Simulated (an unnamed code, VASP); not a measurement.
ZrSi2 in VASP and in the unnamed code

```xyz
12
Lattice="-3.6743 0.0000 0.0000 0.0000 0.0000 -3.6568 0.0000 -14.5659 0.0000" Properties=species:S:1:pos:R:3 pbc="T T T"
Zr    0.0000  -13.0406   -0.9142
Zr   -1.8371   -5.7576   -0.9142
Zr    0.0000   -1.5253   -2.7426
Zr   -1.8371   -8.8082   -2.7426
Si    0.0000   -8.0689   -0.9142
Si   -1.8371   -0.7860   -0.9142
Si    0.0000   -6.4970   -2.7426
Si   -1.8371  -13.7799   -2.7426
Si    0.0000   -3.6448   -0.9142
Si   -1.8371  -10.9278   -0.9142
Si    0.0000  -10.9210   -2.7426
Si   -1.8371   -3.6381   -2.7426
```

Alike in both runs: task single point; functional PBEsol; k mesh 13 × 13 × 4; occupations gaussian, width 0.15 eV; no spin polarisation.

|  | VASP | unnamed code |
| --- | --- | --- |
| version | VASP 6.6.1 | unnamed code |
| potentials or method | VASP PAW PBE potentials, release 64 (Zr_sv, Si) | scalar-relativistic, plane waves, PAW |
| plane-wave cutoff (eV) | 520 | 420 |
| valence electrons in the cell | 80 | 80 |

The unnamed code gave:

```
gap on the k mesh at the Fermi level (eV) : none
pressure (GPa)                            : 0.0
rms of the force components (eV/Å)        : 0.005
```

Task: Which values does VASP return?

Result: gap on the k mesh at the Fermi level (eV): none; pressure (GPa): 0.2; rms of the force components (eV/Å): 0.004.

VASP's potentials were made for PBE, not for PBEsol. Atom by atom the forces differ by 0.001 eV/Å (rms over components). A gap of «none» marks a metal or a gap that the smearing closes.

Cost of the runs:

- unnamed code: 22 s of wall time on 2 threads of an Intel Xeon 6975P-C (Granite Rapids), started by `dft run input.yaml --threads 2 --pin off --max-ram 5120MiB --backend cpu --events-out ev --progress --plain --runs-dir out`.

Each time is that of a single run on a shared host, so it is rough. A time includes anything else that the run computed. The unnamed code was a development build.
